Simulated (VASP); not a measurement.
Wanted: the native input for a VASP 6.6.1 run.

- Task: single point
- Functional: LDA
- Potentials or basis: VASP PAW LDA potentials, release 64 (W_sv, O)
- Cutoff: 520 eV
- k mesh: 9 × 9 × 1
- Occupations: gaussian, width 0.1 eV
- Spin: collinear spin, ferromagnetic start
- Starting moments: [0.0, 0.0, 0.0, 2.0] μB
- Dipole correction: yes
- Further INCAR settings: ALGO = Normal; EDIFF = 1e-06; NBANDS = 36; NELMDL = -8

The structure of W3O lies in POSCAR:

```
W3O
1.0
    2.8093052380      0.0000000000      0.0000000000
    0.0000000000      2.8093052380      0.0000000000
    0.0000000000      0.0000000000     20.8572597453
W O
3 1
Direct
    0.5000000000      0.5000000000      0.1917797471
    0.0000000000      0.0000000000      0.2842447870
    0.5000000000      0.5000000000      0.3767158218
    0.5000000000      0.5000000000      0.5363724613
```

The input as run:

INCAR

```
SYSTEM = W3O
ALGO = Normal ; DIPOL = 0.5 0.5 0.347
EDIFF = 1E-6 ; ENCUT = 520
GGA_COMPAT = .FALSE. ; IDIPOL = 3
ISIF = 2 ; ISMEAR = 0
ISPIN = 2 ; LASPH = .TRUE.
LCHARG = .FALSE. ; LDIPOL = .TRUE.
LMAXMIX = 4 ; LORBIT = 11
LREAL = .FALSE. ; LWAVE = .FALSE.
MAGMOM = 0 0 0 2 ; NBANDS = 36
NELM = 200 ; NELMDL = -8
PREC = Accurate ; SIGMA = 0.1
```

KPOINTS

```
k-points
0
G
  9 9 1
  0 0 0
```

Potentials or basis: VASP PAW LDA potentials, release 64 (W_sv, O).

Command:

```bash
$ cat potpaw_LDA.64/W_sv/POTCAR potpaw_LDA.64/O/POTCAR > POTCAR
$ mpirun -np 1 vasp_std > vasp.out
```

It gave:

```json
{"Largest force": "1.337 eV/Å", "Band gap on the k mesh": "zero (filled and empty bands overlap)", "Net moment": "0.00 μB per cell", "Valence electrons inside the program's atomic spheres": "W 12.01, 12.22, 11.98; O 4.50"}
```

Caveat: spin-orbit coupling is left out, which moves the levels of the heavy elements.

Wall time 10 min on 1 thread of Oxide Virtual Turin-like Processor, on a shared host, peak memory 0.3 GiB.
